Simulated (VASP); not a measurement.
AlW8C8Cl3: single point with PBEsol

AlW8C8Cl3, a slab with vacuum:

```
W C Al Cl
1.0
     5.69296    0.00000    0.00000
    -2.84648    4.93025    0.00000
     0.00000    0.00000   17.19313
W C Al Cl
8 8 1 3
Direct
  0.00000 0.00000 0.05816
  0.00257 0.00512 0.22128
  0.00000 0.50000 0.05816
  0.99898 0.49982 0.22281
  0.50000 0.00000 0.05816
  0.49862 0.99703 0.22500
  0.50000 0.50000 0.05816
  0.50092 0.49985 0.22283
  0.33625 0.16771 0.13507
  0.32970 0.16531 0.29361
  0.33283 0.66552 0.13642
  0.31737 0.63489 0.29980
  0.83151 0.16774 0.13504
  0.83595 0.16549 0.29366
  0.83447 0.66896 0.13521
  0.84012 0.67990 0.29799
  0.64188 0.28362 0.36670
  0.57998 0.16132 0.48486
  0.28990 0.57955 0.39857
  0.87657 0.75265 0.39858
```

| Property | Result |
| --- | --- |
| Program | VASP 6.6.1 |
| Task | single point |
| Functional | PBEsol |
| Potentials or basis | VASP PAW PBE potentials, release 64 (W_sv, C, Al, Cl) |
| Cutoff | 520 eV |
| k mesh | 3 × 3 × 1 |
| Occupations | fermi-dirac, width 0.05 eV |
| Spin | no spin polarisation |

| Property | Result |
| --- | --- |
| Largest force | 0.240 eV/Å |
| Band gap on the k mesh | zero (bands 84 and 85 overlap by 0.65 eV) |

Forces in eV/Å, atoms in the order of the input:
```
W    0.003 -0.061 -0.232
W    0.005 -0.011 -0.008
W   -0.079  0.127 -0.019
W   -0.008  0.015  0.007
W    0.000 -0.184 -0.018
W   -0.006 -0.027 -0.012
W    0.082  0.124 -0.017
W    0.011  0.010  0.004
C    0.002 -0.003 -0.005
C   -0.032  0.003  0.087
C   -0.004  0.001 -0.003
C    0.007 -0.012  0.127
C   -0.001 -0.005  0.001
C    0.025 -0.003  0.085
C    0.000 -0.002  0.009
C   -0.003  0.032  0.109
Al   0.001  0.006  0.015
Cl   0.001  0.000 -0.003
Cl   0.000  0.013 -0.061
Cl  -0.002 -0.025 -0.065
```

Levels at points of the mesh, in eV from the Fermi level:
| k point | band 81 | band 82 | band 83 | band 84 | band 85 | band 86 | band 87 | band 88 |
| --- | --- | --- | --- | --- | --- | --- | --- | --- |
| (0.00, 0.00, 0.00) | 0.36 | 0.40 | 0.46 | 0.49 | 0.75 | 0.78 | 0.86 | 2.05 |

It took 24 min on 1 thread of Intel(R) Xeon(R) Processor (Emerald Rapids) (shared host), peak memory 0.6 GiB.

Caveat: the k points lie up to 0.42 Å⁻¹ apart, too coarse for converged energies and pressures of a metal; there is no dipole correction, which matters where the two faces differ; the PAW data sets were made with another functional, which shifts forces and pressure a little; spin-orbit coupling is left out, which moves the levels of the heavy elements.
